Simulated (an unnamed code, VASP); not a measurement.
## SiO2: VASP beside the unnamed code

The input POSCAR:

```
SiO2
1.0
    3.9784805890      2.2969768390      2.6161739120
   -3.9784805890      2.2969768390      2.6161739120
    0.0000000000     -4.5939536780      2.6161739120
Si O
3 6
Direct
    0.7153292558      0.2846707442      0.5000000000
    0.5000000000      0.7153292558      0.2846707442
    0.2846707442      0.5000000000      0.7153292558
    0.3095753399      0.6904246601      0.5000000000
    0.5000000000      0.3095753399      0.6904246601
    0.6904246601      0.5000000000      0.3095753399
    1.0000000000      0.3339617707      0.6660382293
    0.6660382293      0.0000000000      0.3339617707
    0.3339617707      0.6660382293      0.0000000000
```

INCAR.step1

```
  PREC = Accurate
  ENCUT = 660
  ISMEAR = 0
  SIGMA = 0.05
  LREAL = False
  LASPH = True
  NELM = 120
  NBANDS = 34
  GGA = PE
  ALGO = Normal
  EDIFF = 1E-5
  LWAVE = True
  LCHARG = False
  GGA_COMPAT = False
```

The input INCAR.step2:

```
  PREC = Accurate
  ENCUT = 660
  EDIFF = 1E-6
  ISMEAR = 0
  SIGMA = 0.05
  LREAL = False
  LASPH = True
  NELM = 120
  ALGO = Normal
  ISIF = 2
  LWAVE = False
  LCHARG = False
  METAGGA = R2SCAN
  LMIXTAU = True
  NBANDS = 34
  ISTART = 1
  GGA_COMPAT = False
```

File KPOINTS:

```
Automatic mesh
0
Gamma
  6 6 6
```

Input for the unnamed code:

```yaml
crystal:
  lattice:
    - [3.978480589, 2.296976839, 2.616173912]
    - [-3.978480589, 2.296976839, 2.616173912]
    - [0.0, -4.593953678, 2.616173912]
  atoms:
    - { symbol: Si, position: [0.7153292558, 0.2846707442, 0.5] }
    - { symbol: Si, position: [0.5, 0.7153292558, 0.2846707442] }
    - { symbol: Si, position: [0.2846707442, 0.5, 0.7153292558] }
    - { symbol: O, position: [0.3095753399, 0.6904246601, 0.5] }
    - { symbol: O, position: [0.5, 0.3095753399, 0.6904246601] }
    - { symbol: O, position: [0.6904246601, 0.5, 0.3095753399] }
    - { symbol: O, position: [1.0, 0.3339617707, 0.6660382293] }
    - { symbol: O, position: [0.6660382293, 0.0, 0.3339617707] }
    - { symbol: O, position: [0.3339617707, 0.6660382293, 0.0] }
basis:
  ecutwfc: 500
kpoints:
  mp_grid: { grid: [6, 6, 6] }
hamiltonian:
  xc: r2scan
scf:
  occupations: { method: gaussian, width: 0.05 }
output:
  forces: true
  stress: true
  eigenvalues: true
```

Alike in both runs: task single point; functional r2SCAN; k mesh 6 × 6 × 6; occupations gaussian, width 0.05 eV; no spin polarisation.

|  | VASP | unnamed code |
| --- | --- | --- |
| version | VASP 6.6.1 | unnamed code |
| potentials or method | VASP PAW PBE potentials, release 64 (Si, O), cutoff 660 eV | scalar-relativistic, plane waves, PAW |
| valence electrons in the cell | 48 | 48 |

The unnamed code gave:

* gap on the k mesh at the Fermi level (eV): 6.36
* least direct gap on the mesh (eV): 6.37
* pressure (GPa): 0.0
* rms of the force components (eV/Å): 0.000

**Question.** What did VASP give for the same quantities?

**Answer.** gap on the k mesh at the Fermi level (eV): 6.36; least direct gap on the mesh (eV): 6.37; pressure (GPa): 0.0; rms of the force components (eV/Å): 0.027.

VASP's potentials were made for PBE, not for r2SCAN. Atom by atom the forces differ by 0.027 eV/Å (rms over components).

How long it took:

- unnamed code: 7.3 s of wall time on 2 threads of an AMD EPYC 9R45 (Zen 5), started by `dft run input.yaml --threads 2 --pin off --max-ram 5120MiB --backend cpu --events-out ev --progress --plain --runs-dir out`.

Each time is that of a single run on a host shared with other jobs, which can slow it. A time includes anything else that the run computed. The unnamed code was a development build.
